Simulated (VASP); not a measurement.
## Al6N5 (a cell with a defect): single point with PBE

The system is Al6N5 (a cell with a defect).

```
Al N
1.0
     1.65675    2.86957   -4.18746
     1.65675   -2.86957   -4.18746
    -3.31350    0.00000   -4.18746
Al N
6 5
Direct
  0.75000 0.08333 0.41667
  0.41667 0.75000 0.08333
  0.08333 0.41667 0.75000
  0.91667 0.58333 0.25000
  0.58333 0.25000 0.91667
  0.25000 0.91667 0.58333
  0.58333 0.91667 0.25000
  0.25000 0.58333 0.91667
  0.75000 0.41667 0.08333
  0.54167 0.12500 0.70833
  0.08333 0.75000 0.41667
```

This cell differs from its parent crystal: atoms taken out, atom 10 moved 0.250 of the way to it and +0.000 Å across, host rigid.

* Program: VASP 6.6.1
* Task: single point
* Functional: PBE
* Potentials or basis: VASP PAW PBE potentials, release 64 (Al, N)
* Cutoff: 520 eV
* k mesh: 6 × 6 × 6
* Occupations: gaussian, width 0.05 eV
* Spin: no spin polarisation
* Dipole correction: no
* Charge: 3
* Further INCAR settings: ALGO = Fast; EDIFF = 1e-06; NBANDS = 32; NELECT = 40.0

The largest force is 12.301 eV/Å.

Forces in eV/Å, atoms in the order of the input:
```
Al   9.104  5.259  6.385
Al   0.617  0.443 -0.630
Al   0.733  0.220 -3.361
Al   1.977 -1.303  0.025
Al  -3.115 -1.476 -5.515
Al   0.135  2.465  1.361
N   -1.240 -0.407 -0.182
N    0.336 -1.068 -1.218
N    0.569  1.353 -0.016
N   -9.026 -5.438  3.061
N   -0.090 -0.048  0.091
```

Levels at points of the mesh, in eV from the Fermi level:
| k point | band 17 | band 18 | band 19 | band 20 | band 21 | band 22 | band 23 | band 24 |
| --- | --- | --- | --- | --- | --- | --- | --- | --- |
| (0.00, 0.00, 0.00) | -1.13 | -0.82 | -0.37 | 0.06 | 0.22 | 3.44 | 4.37 | 5.19 |
| (0.50, 0.00, 0.00) | -1.43 | -0.75 | -0.66 | -0.46 | 0.34 | 2.75 | 3.87 | 5.12 |
| (0.00, 0.50, 0.00) | -1.13 | -0.98 | -0.49 | -0.21 | 0.08 | 3.07 | 4.34 | 4.96 |
| (0.00, 0.00, 0.50) | -1.62 | -0.91 | -0.70 | -0.17 | 0.11 | 3.02 | 4.35 | 4.98 |
| (0.50, 0.50, 0.00) | -1.51 | -1.12 | -0.51 | -0.14 | 0.56 | 2.76 | 4.20 | 4.51 |
| (0.50, 0.00, 0.50) | -1.61 | -1.37 | -0.55 | -0.36 | 0.38 | 2.90 | 4.19 | 5.07 |
| (0.00, 0.50, 0.50) | -1.57 | -0.97 | -0.69 | -0.13 | -0.12 | 3.66 | 3.94 | 5.39 |
| (0.50, 0.50, 0.50) | -1.63 | -1.49 | -1.16 | -0.78 | 1.04 | 3.06 | 3.75 | 4.35 |

Wall time 5.7 min on 1 thread of Oxide Virtual Turin-like Processor (shared host), peak memory 0.41 GiB.

Caveat: the cell carries a net charge on a neutralising background, which shifts energy and pressure; the cell differs from its parent crystal (atoms taken out, atom 10 moved 0.250 of the way to it and +0.000 Å across, host rigid); the cell is charged against a uniform background, so pressure and absolute levels hang on convention.
